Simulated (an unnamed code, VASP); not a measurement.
**GaN in VASP and in the unnamed code**

```
CELL_PARAMETERS angstrom
3.26200 0.00000 0.00000
-1.63100 2.82497 0.00000
0.00000 0.00000 4.52170
ATOMIC_POSITIONS crystal
Ga 0.33333 0.66667 0.99930
Ga 0.66667 0.33333 0.49930
N 0.33333 0.66667 0.37570
N 0.66667 0.33333 0.87570
```

Alike in both runs: task single point; functional LDA; k mesh 12 × 12 × 6; occupations gaussian, width 0.05 eV; no spin polarisation.

|  | VASP | unnamed code |
| --- | --- | --- |
| version | VASP 6.6.1 | unnamed code |
| potentials or method | VASP PAW LDA potentials, release 64 (Ga_d, N) | scalar-relativistic, plane waves, PAW |
| plane-wave cutoff (eV) | 520 | 520 |
| valence electrons in the cell | 36 | 36 |

The unnamed code gave:

```
gap on the k mesh at the Fermi level (eV)                     : 2.39
least direct gap on the mesh (eV)                             : 2.39
pressure (GPa)                                                : 23.6
traceless stress, the component that is largest in VASP (GPa) : 61.74
rms of the force components (eV/Å)                            : 2.442
```

Q: Estimate VASP's values.

A: gap on the k mesh at the Fermi level (eV): 2.40; least direct gap on the mesh (eV): 2.40; pressure (GPa): 25.0; traceless stress, the component that is largest in VASP (GPa): 62.43; rms of the force components (eV/Å): 2.488.

LDA's correlation is that of Perdew and Zunger in VASP and of Perdew and Wang (1992) in the unnamed code. Atom by atom the forces differ by 0.045 eV/Å (rms over components).

Run times:

|  | VASP | unnamed code |
| --- | --- | --- |
| wall time | not given | 15 s |
| run on | 1 core | 1 thread |
| processor | Intel Xeon 6975P-C (Granite Rapids) | Arm Neoverse N1 |
| launch command | `mpirun -np 1 vasp_std > vasp.out` | `dft run input.yaml --threads 1 --pin off --max-ram 2048MiB --backend cpu --events-out ev --progress --plain --runs-dir out` |

Each run was timed once on a host shared with other jobs, which can slow it. A time includes anything else that the run computed. The unnamed code was a development build. These times show the scale of the cost.
